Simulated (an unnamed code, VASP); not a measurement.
## PtSO: VASP beside the unnamed code

The input POSCAR:

```
PtSO
1.0
    3.3419073799      0.0000000000      0.0000000000
   -1.6709536899      2.8941766881      0.0000000000
    0.0000000000      0.0000000000     29.5033824832
Pt O S
1 1 1
Direct
    0.3333333333      0.6666666667      0.3043151448
    0.6666666667      0.3333333333      0.3459197958
    0.6666666667      0.3333333333      0.2649143652
```

INCAR.step1

```
ALGO = Normal
DIPOL = 0.5 0.5 0.305
EDIFF = 1E-5
ENCUT = 580
GGA = PE
GGA_COMPAT = False
IDIPOL = 3
ISMEAR = 0
LASPH = True
LCHARG = False
LDIPOL = True
LREAL = False
LWAVE = True
NBANDS = 18
NELM = 120
NELMDL = -8
PREC = Accurate
SIGMA = 0.01
```

Contents of INCAR.step2:

```
ALGO = Normal
DIPOL = 0.5 0.5 0.305
EDIFF = 1E-6
ENCUT = 580
GGA_COMPAT = False
IDIPOL = 3
ISIF = 2
ISMEAR = 0
ISTART = 1
LASPH = True
LCHARG = False
LDIPOL = True
LMIXTAU = True
LREAL = False
LWAVE = False
METAGGA = R2SCAN
NBANDS = 18
NELM = 120
PREC = Accurate
SIGMA = 0.01
```

The input KPOINTS:

```
k-points
0
Gamma
  6 6 1
```

Input for the unnamed code:

```yaml
crystal:
  lattice:
    - [3.3419073799, 0.0, 0.0]
    - [-1.6709536899, 2.8941766881, 0.0]
    - [0.0, 0.0, 29.5033824832]
  atoms:
    - { symbol: Pt, position: [0.3333333333, 0.6666666667, 0.3043151448] }
    - { symbol: O, position: [0.6666666667, 0.3333333333, 0.3459197958] }
    - { symbol: S, position: [0.6666666667, 0.3333333333, 0.2649143652] }
  periodic: [true, true, false]
kpoints:
  mp_grid: { grid: [6, 6, 1] }
hamiltonian:
  xc: r2scan
scf:
  occupations: { method: fixed }
  n_extra_bands: 4
output:
  forces: true
  stress: true
  eigenvalues: true
  write_density: true
  write_potential: true
  elf: true
  volumetric_format: npy
```

Alike in both runs: task single point; functional r2SCAN; k mesh 6 × 6 × 1; no spin polarisation.

```csv
,VASP,unnamed code
version,VASP 6.6.1,unnamed code
potentials or method,"VASP PAW PBE potentials, release 64 (Pt, O, S)","plane waves, PAW"
plane-wave cutoff (eV),580,500
occupations,"gaussian, width 0.01 eV",fixed
valence electrons in the cell,22,30
```

|  | VASP | unnamed code | unnamed code less VASP |
| --- | --- | --- | --- |
| gap on the k mesh at the Fermi level (eV) | 0.68 | 0.69 | +0.017 |
| rms of the force components (eV/Å) | 0.013 | 0.005 | -0.0081 |

VASP's potentials were made for PBE, not for r2SCAN. Atom by atom the forces differ by 0.017 eV/Å (rms over components). VASP's potentials hold 22 valence electrons a cell and the unnamed code's 30, so a difference there can come from the potentials and not from the codes. The unnamed code's warnings: xc potential rough in thin density.

Neither program's run includes spin-orbit coupling.

Run times:

- unnamed code: 5.9 s of wall time on 4 threads of an Arm Neoverse V1, started by `dft run input.yaml --threads 4 --pin off --max-ram 4608MiB --backend cpu --events-out ev --progress --plain --runs-dir out`.

Each time is that of a single run on a host shared with other jobs, which can slow it. A time includes anything else that the run computed. The unnamed code was a development build.
